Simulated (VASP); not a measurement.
Here is a VASP 6.6.1 calculation.

INCAR

```
SYSTEM = BaGa2H2
  PREC = Accurate
  ENCUT = 520
  EDIFF = 1E-6
  ISMEAR = -1
  SIGMA = 0.1
  LREAL = .FALSE.
  LASPH = .TRUE.
  NELM = 100
  ALGO = Normal
  ISIF = 2
  LWAVE = .FALSE.
  LCHARG = .FALSE.
  GGA = CA
  NBANDS = 27
```

The input KPOINTS:

```
Automatic mesh
0
G
  5 5 4
  0 0 0
```

File POSCAR:

```
BaGa2H2
1.0
    4.3263637415      0.0000000000      0.0000000000
   -2.1631818708      3.7467409062      0.0000000000
    0.0000000000      0.0000000000      4.3593062773
Ba Ga H
1 2 2
Direct
    0.0000000000      0.0000000000      0.0000000000
    0.3333333333      0.6666666667      0.4706473974
    0.6666666667      0.3333333333      0.5293526026
    0.3333333333      0.6666666667      0.0884531424
    0.6666666667      0.3333333333      0.9115468576
```

Potentials or basis: VASP PAW LDA potentials, release 64 (Ba_sv, Ga_d, H).

Launch:

```bash
$ cat potpaw_LDA.64/Ba_sv/POTCAR potpaw_LDA.64/Ga_d/POTCAR potpaw_LDA.64/H/POTCAR > POTCAR
$ mpirun -np 1 vasp_std > vasp.out
```

**Question.** What does it give for the largest force?

**Answer.** 0.016 eV/Å.

**Question.** Estimate the pressure.

**Answer.** 9.1 GPa.

**Question.** Predict the band gap on the k mesh.

**Answer.** Zero (bands 19 and 20 overlap by 0.56 eV).

Stress tensor (GPa, compression positive):
```
9.17 0.00 0.00
0.00 9.17 0.00
0.00 0.00 9.07
```

Caveat: the k points lie up to 0.36 Å⁻¹ apart, too coarse for converged energies and pressures of a metal; spin-orbit coupling is left out, which moves the levels of the heavy elements.

Run time: the LDA single point behind this (5 atoms in its input) took 19 s on one MPI rank of Intel Xeon 8481C. The host was shared, so the time is rough.
